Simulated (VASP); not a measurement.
# Lu3Si2N3 in VASP: single point with PBE

Aim: the single point of Lu3Si2N3 with PBE.

Program: VASP 6.6.1. These are calculated values, not measurements. Logs are shortened: lines on timing, memory, paths and dates and some standing lists are left out, and cuts for length are marked.

### Step 1. The cell of the first run

The typed cell holds 8 atoms: a = 3.432 Å, b = 3.430 Å, c = 9.554 Å, α = 100.37°, β = 100.36°, γ = 90.00°.

### Step 2. Single point, PBE

INCAR reads:

```
PREC     = Accurate       # precision mode
ENCUT    = 520            # plane-wave cutoff, eV
EDIFF    = 1E-7           # SCF threshold, eV
ISMEAR   = 0              # smearing method
SIGMA    = 0.2            # smearing width, eV
LREAL    = F              # projectors in reciprocal space
LASPH    = T              # aspherical terms in the spheres
NELM     = 80             # most SCF steps
ALGO     = Normal         # electronic algorithm
ISIF     = 2              # what is computed and relaxed
LWAVE    = F              # write WAVECAR
LCHARG   = F              # write CHGCAR
GGA      = PE             # functional
NBANDS   = 59             # bands
```

KPOINTS reads:

```
Automatic mesh
0
Gamma
  6 6 6
```

POSCAR reads:

```
Lu3Si2N3
1.0
   -0.0000867516     -3.4318030616     -0.0003843725
    3.4304649076      0.0000861864     -0.0009404991
   -1.7175832532      1.7168318933      9.2406381140
Lu Si N
3 2 3
Direct
   -0.0000081142      0.0000097018     -0.0000032641
    0.3759679426      0.3759014913      0.7519417100
    0.6240474105      0.6241045534      0.2480580116
    0.2270530008      0.2270882221      0.4541263365
    0.7729612559      0.7728786075      0.5458803735
    0.1280639854      0.1282057408      0.2561784665
    0.8718885517      0.8718163304      0.7438258369
    0.5000259675      0.4999953527      0.9999925292
```

Potentials or basis: VASP PAW PBE potentials, release 64 (Lu, Si, N).

Started as:

```
cat potpaw_PBE.64/Lu/POTCAR potpaw_PBE.64/Si/POTCAR potpaw_PBE.64/N/POTCAR > POTCAR
mpirun -np 1 vasp_std > vasp.out
```

OUTCAR:

```text
PREC = Accurate
   ENCUT = 520
   EDIFF = 1E-7
   ISMEAR = 0
   LREAL = F
   LASPH = T
   NELM = 80
   ISIF = 2
   GGA = PE

 ion  position               nearest neighbor table
   1  1.000  0.000  1.000-   7 2.37   6 2.37   8 2.43   8 2.43   8 2.43   8 2.43   2 3.34   3 3.34
                             3 3.34   2 3.34   2 3.34   3 3.34   2 3.34   3 3.34
   2  0.376  0.376  0.752-   8 2.29   7 2.43   7 2.43   7 2.43   7 2.43   4 2.75   5 3.08   5 3.08
                             5 3.08   5 3.08   1 3.34   1 3.34   1 3.34   1 3.34
   3  0.624  0.624  0.248-   8 2.29   6 2.43   6 2.43   6 2.43   6 2.43   5 2.75   4 3.08   4 3.08
                             4 3.08   4 3.09   1 3.34   1 3.34   1 3.34   1 3.34
   4  0.227  0.227  0.454-   6 1.83   5 2.57   5 2.57   5 2.57   5 2.57   2 2.75   3 3.08   3 3.08
                             3 3.08   3 3.09
   5  0.773  0.773  0.546-   7 1.83   4 2.57   4 2.57   4 2.57   4 2.57   3 2.75   2 3.08   2 3.08
                             2 3.08   2 3.08
   6  0.128  0.128  0.256-   4 1.83   1 2.37   3 2.43   3 2.43   3 2.43   3 2.43
   7  0.872  0.872  0.744-   5 1.83   1 2.37   2 2.43   2 2.43   2 2.43   2 2.43
   8  0.500  0.500  1.000-   2 2.29   3 2.29   1 2.43   1 2.43   1 2.43   1 2.43

  LATTYP: Found a triclinic cell.
 ALAT       =     9.5526846106
 B/A-ratio  =     0.3592501191
 C/A-ratio  =     0.3591100489
 COS(alpha) =     0.0000503718
 COS(beta)  =     0.1790482604
 COS(gamma) =     0.1798443383

  Lattice vectors:

 A1 = (  -1.7128816544,  -1.7169180797,  -9.2396976149)
 A2 = (  -0.0000867516,  -3.4318030616,  -0.0003843725)
 A3 = (  -3.4304649076,  -0.0000861864,   0.0009404991)

Analysis of symmetry for initial positions (statically):
=====================================================================
 Subroutine PRICEL returns:
 Original cell was already a primitive cell.

 Routine SETGRP: Setting up the symmetry group for a
 triclinic supercell.

 Subroutine GETGRP returns: Found  1 space group operations
 (whereof  1 operations were pure point group operations)
 out of a pool of  2 trial point group operations.

The static configuration has the point symmetry C_1 .

Analysis of symmetry for dynamics (positions and initial velocities):
=====================================================================
 Subroutine PRICEL returns:
 Original cell was already a primitive cell.

 Routine SETGRP: Setting up the symmetry group for a
 triclinic supercell.

 Subroutine GETGRP returns: Found  1 space group operations
 (whereof  1 operations were pure point group operations)
 out of a pool of  2 trial point group operations.

The dynamic configuration has the point symmetry C_1 .

 Subroutine INISYM returns: Found  1 space group operations
 (whereof  1 operations are pure point group operations),
 and found     1 'primitive' translations

----------------------------------------------------------------------------------------

                                     Primitive cell

  volume of cell :     108.7793

  direct lattice vectors                    reciprocal lattice vectors
    -0.000086752 -3.431803062 -0.000384373     0.000022165 -0.291398077  0.054143402
     3.430464908  0.000086186 -0.000940499     0.291520535 -0.000013439  0.054188234
    -1.717583253  1.716831893  9.240638114     0.000029671 -0.000012122  0.108225402

  length of vectors
     3.431803084  3.430465038  9.554422889     0.296385472  0.296514059  0.108225407

  position of ions in fractional coordinates (direct lattice)
     0.999991886  0.000009702  0.999996736
     0.375967943  0.375901491  0.751941710
     0.624047410  0.624104553  0.248058012
     0.227053001  0.227088222  0.454126337
     0.772961256  0.772878607  0.545880373
     0.128063985  0.128205741  0.256178467
     0.871888552  0.871816330  0.743825837
     0.500025968  0.499995353  0.999992529

  ion indices of the primitive-cell ions
   primitive index   ion index
                 1           1
                 2           2
                 3           3
                 4           4
                 5           5
                 6           6
                 7           7
                 8           8

----------------------------------------------------------------------------------------

 KPOINTS: Automatic mesh

Automatic generation of k-mesh.
 Grid dimensions read from file:
 generate k-points for:    6    6    6

 Generating k-lattice:

  Cartesian coordinates                     Fractional coordinates (reciprocal lattice)
     0.000003694 -0.048566346  0.009023900     0.166666667  0.000000000  0.000000000
     0.048586756 -0.000002240  0.009031372    -0.000000000  0.166666667  0.000000000
     0.000004945 -0.000002020  0.018037567    -0.000000000  0.000000000  0.166666667

  Length of vectors
     0.049397579  0.049419010  0.018037568

  Shift w.r.t. Gamma in fractional coordinates (k-lattice)
     0.000000000  0.000000000  0.000000000

 Subroutine IBZKPT returns following result:
 ===========================================

 Found    112 irreducible k-points:

 Following reciprocal coordinates:
            Coordinates               Weight
  0.000000  0.000000  0.000000      1.000000
  0.166667 -0.000000 -0.000000      2.000000
  0.333333 -0.000000  0.000000      2.000000
  0.500000 -0.000000  0.000000      1.000000
  0.000000  0.166667 -0.000000      2.000000
  0.166667  0.166667 -0.000000      2.000000
[... 16 lines left out ...]
  0.333333 -0.000000  0.166667      2.000000
  0.500000 -0.000000  0.166667      2.000000
 [... further k-points ...]
   k-points           NKPTS =    112   k-points in BZ     NKDIM =    112   number of bands    NBANDS=     59
   number of dos      NEDOS =    301   number of ions     NIONS =      8
   total plane-waves  NPLWV =  56448
   dimension x,y,z NGX =    28 NGY =   28 NGZ =   72
   dimension x,y,z NGXF=    56 NGYF=   56 NGZF=  144
   ions per type =               3   2   3
   NGX,Y,Z   is equivalent  to a cutoff of  13.56, 13.57, 12.53 a.u.
   NGXF,Y,Z  is equivalent  to a cutoff of  27.13, 27.14, 25.06 a.u.
 SYSTEM =  unknown system
   PREC   = accura    normal or accurate (medium, high low for compatibility)
   ISTART =      0    job   : 0-new  1-cont  2-samecut
   ICHARG =      2    charge: 1-file 2-atom 10-const
   ISPIN  =      1    spin polarized calculation?
   LNONCOLLINEAR =      F non collinear calculations
   LSORBIT =      F    spin-orbit coupling
   LASPH  =      T    aspherical Exc in radial PAW
   ENCUT  =  520.0 eV  38.22 Ry    6.18 a.u.   6.38  6.38 17.76*2*pi/ulx,y,z
   NELM   =     80;   NELMIN=  2; NELMDL= -5     # of ELM steps
   EDIFF  = 0.1E-06   stopping-criterion for ELM
   LREAL  =      F    real-space projection
   EDIFFG = 0.1E-05   stopping-criterion for IOM
   NSW    =      0    number of steps for IOM
   IBRION =     -1    ionic relax: 0-MD 1-quasi-New 2-CG
   NFREE  =      0    steps in history (QN), initial steepest desc. (CG)
   ISIF   =      2    stress and relaxation
   ISYM   =      2    0-nonsym 1-usesym 2-fastsym
   POTIM  = 0.5000    time-step for ionic-motion
   TEBEG  =    0.0;   TEEND  =   0.0 temperature during run
   PSTRESS=    0.0 pullay stress
   NELECT =      98.0000    total number of electrons
   NUPDOWN=      -1.0000    fix difference up-down
   EMIN   =  10.00;   EMAX   =-10.00  energy-range for DOS
   EFERMI =   0.00;   METHOD = LEGACY
   ISMEAR =     0;   SIGMA  =   0.20  broadening in eV -4-tet -1-fermi 0-gaus
   EFERMI_NEDOS =   21; number of points for ismear=-14 and -15
   IALGO  =     38    algorithm
   IMIX   =      4    mixing-type and parameters
     AMIX     =   0.40;   BMIX     =  1.00
     AMIX_MAG =   1.60;   BMIX_MAG =  1.00
  volume/ion in A,a.u.               =      13.60        91.76
  Fermi-wavevector in a.u.,A,eV,Ry     =   1.581132  2.987906 34.014274  2.499979
  Thomas-Fermi vector in A             =   2.681254
   LORBIT       =      0    0 simple, 1 ext, 2 COOP (PROOUT), +10 PAW based schemes
   GGA     = PE    functional components
   LHFCALC =     F    Hartree Fock is set to
   AEXX    =    0.0000 exact exchange contribution
   IVDW    =     0    specifies the selected vdW correction
   LEPSILON=     F    determine dielectric tensor
   LRPA    =     F    only Hartree local field effects (RPA)
 non-spin polarized calculation
 Gauss-broadening in eV      SIGMA  =   0.20
  energy-cutoff  :      520.00
  volume of cell :      108.78
 maximum number of plane-waves:      2950
 NGX is ok and might be reduce to    28
   NGX = 13   NGY = 13   NGZ = 35

 number of electron      98.0000022 magnetization

 Free energy of the ion-electron system (eV)
  ---------------------------------------------------
  ext. energy  EPLUGINS =         0.00000000
  ---------------------------------------------------
  free energy    TOTEN  =       -58.61409799 eV

  energy without entropy =      -58.58331399  energy(sigma->0) =      -58.59870599

 E-fermi :   6.6858     XC(G=0): -12.1744

 val. band max:        6.6791068759   @ k =  -0.3333  -0.3333   0.1667
 cond. band min:       6.7541302034   @ k =  -0.1667   0.3333   0.5000
 fundamental gap:      0.0750233275
 Fermi energy:         6.6858236878

 k-point     1 :       0.0000    0.0000    0.0000
  band No.  band energies     occupation
      1     -49.6036      2.00000
      2     -49.5999      2.00000
      3     -49.4344      2.00000
      4     -20.6215      2.00000
      5     -20.4717      2.00000
      6     -20.2861      2.00000
[... 51 lines left out ...]
     58       9.9495      0.00000
     59       9.9544      0.00000

 k-point     2 :       0.1667   -0.0000   -0.0000
  band No.  band energies     occupation
      1     -49.5996      2.00000
      2     -49.5968      2.00000
      3     -49.4323      2.00000
      4     -20.6123      2.00000
      5     -20.5182      2.00000
      6     -20.3741      2.00000
[... 1353 lines left out ...]
     58      10.8677      0.00000
     59      11.2287      0.00000

 k-point    24 :       0.5000   -0.0000    0.1667
  band No.  band energies     occupation
      1     -49.5878      2.00000
      2     -49.5876      2.00000
      3     -49.4260      2.00000
      4     -20.7920      2.00000
      5     -20.6854      2.00000
      6     -20.6487      2.00000
[... 51 lines left out ...]
     58      10.9703      0.00000
     59      11.2963      0.00000

 [... further k-points ...]

------------------------ aborting loop because EDIFF is reached ----------------------------------------

  FORCE on cell =-STRESS in cart. coord.  units (eV):
  Direction    XX          YY          ZZ          XY          YZ          ZX
  --------------------------------------------------------------------------------------
  -------------------------------------------------------------------------------------
  Total        0.4415919      0.3789253      0.4685894     -0.0051240     -0.0142603      0.0322150
  in kB        6.5040748      5.5810775      6.9017130     -0.0754702     -0.2100359      0.4744851
  external PRESSURE =       6.3289551 kB  Pullay stress =       0.0000000 kB

 VOLUME and BASIS-vectors are now :
 -----------------------------------------------------------------------------
  energy-cutoff  :      520.00
  volume of cell :      108.78
      direct lattice vectors                 reciprocal lattice vectors
    -0.000086752 -3.431803062 -0.000384373     0.000022165 -0.291398077  0.054143402
     3.430464908  0.000086186 -0.000940499     0.291520535 -0.000013439  0.054188234
    -1.717583253  1.716831893  9.240638114     0.000029671 -0.000012122  0.108225402

 POSITION                                       TOTAL-FORCE (eV/Angst)
 -----------------------------------------------------------------------------------
     -1.71763     -1.71495      9.24022        -0.000245     -0.000413      0.000225
     -0.00204      0.00074      6.94792        -0.000044      0.000321     -0.037620
      1.71485     -1.71568      2.29139         0.000104      0.000626      0.037445
     -0.00100      0.00048      4.19612         0.000273     -0.000741     -0.001736
      1.71367     -1.71540      5.04326         0.000061      0.000867      0.001080
     -0.00021      0.00034      2.36708        -0.000376     -0.001313      0.037165
      1.71308     -1.71505      6.87227         0.000033     -0.000043     -0.037391
     -0.00240      0.00087      9.23991         0.000194      0.000696      0.000832
 -----------------------------------------------------------------------------------
    total drift:                                0.000003      0.000002      0.000016

  FREE ENERGIE OF THE ION-ELECTRON SYSTEM (eV)
  ---------------------------------------------------
  free  energy   TOTEN  =       -58.6140979917 eV

  energy  without entropy=      -58.5833139940  energy(sigma->0) =      -58.59870599
```

Wall time 15 min (1 thread of Intel Xeon Platinum 8488C (Sapphire Rapids), shared host); peak memory 0.65 GiB.

What came out:

| Item | Value |
| --- | --- |
| Free energy | -58.6141 eV |
| Pressure | 0.6 GPa |
| Largest force | 0.038 eV/Å |
| Band gap on the k mesh | zero (bands 49 and 50 overlap by 2.52 eV) |

Forces in eV/Å, atoms in the order of the input:
```
Lu   0.000  0.000  0.000
Lu   0.000  0.000 -0.038
Lu   0.000  0.001  0.037
Si   0.000 -0.001 -0.002
Si   0.000  0.001  0.001
N    0.000 -0.001  0.037
N    0.000  0.000 -0.037
N    0.000  0.001  0.001
```

Stress tensor (GPa, compression positive):
```
 0.65 -0.01  0.05
-0.01  0.56 -0.02
 0.05 -0.02  0.69
```

Caveat: spin-orbit coupling is left out, which moves the levels of the heavy elements.

The gap in the log of VASP goes by the Fermi energy; the results here count the filled bands.